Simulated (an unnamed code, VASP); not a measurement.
**One calculation of Cs2BaOs2, two programs**

```
Cs Ba Os
1.0
     4.11246    0.00000    0.00000
    -2.05623    3.56150    0.00000
     0.00000    0.00000   15.11911
Cs Ba Os
2 1 2
Cartesian
  0.0000 2.3743 10.6781
  2.0562 1.1872 4.4410
  0.0000 0.0000 0.0000
  0.0000 2.3743 7.3531
  2.0562 1.1872 7.7660
```

Change from the starting cell: species swapped into the CaCu2S2 type (P-3m1, No. 164).

Alike in both runs: functional PBE; k mesh 6 × 6 × 2; occupations gaussian, width 0.1 eV; no spin polarisation.

The unnamed code relaxed the structure, and its values are those at the end. VASP's run is a single point on that final structure, the one shown.

```csv
,VASP,unnamed code
version,VASP 6.6.1,unnamed code
potentials or method,"VASP PAW PBE potentials, release 64 (Cs_sv, Ba_sv, Os)","scalar-relativistic, plane waves, PAW"
plane-wave cutoff (eV),520,420
valence electrons in the cell,44,60
```

```csv
,VASP,unnamed code,unnamed code less VASP
gap on the k mesh at the Fermi level (eV),none,none,-
pressure (GPa),0.0,0.1,+0.09
rms of the force components (eV/Å),0.008,0.002,-0.0062
```

A gap of «none» marks a metal or a gap that the smearing closes. With one functional, cell and mesh, what is left measures potentials, basis and numerics. VASP's potentials hold 44 valence electrons a cell and the unnamed code's 60, so a difference there can come from the potentials and not from the codes.

Spin-orbit coupling is off throughout.

Cost of the runs:

- unnamed code: 146 s of wall time on 1 thread of an AMD EPYC 7B13 (Zen 3), started by `dft run input.yaml --threads 1 --pin off --max-ram 2560MiB --backend cpu --events-out ev --progress --plain --runs-dir out`.

Each run was timed once on a shared host, so it is rough. The unnamed code's time covers its whole relaxation, of 31 steps. The unnamed code was a development build.
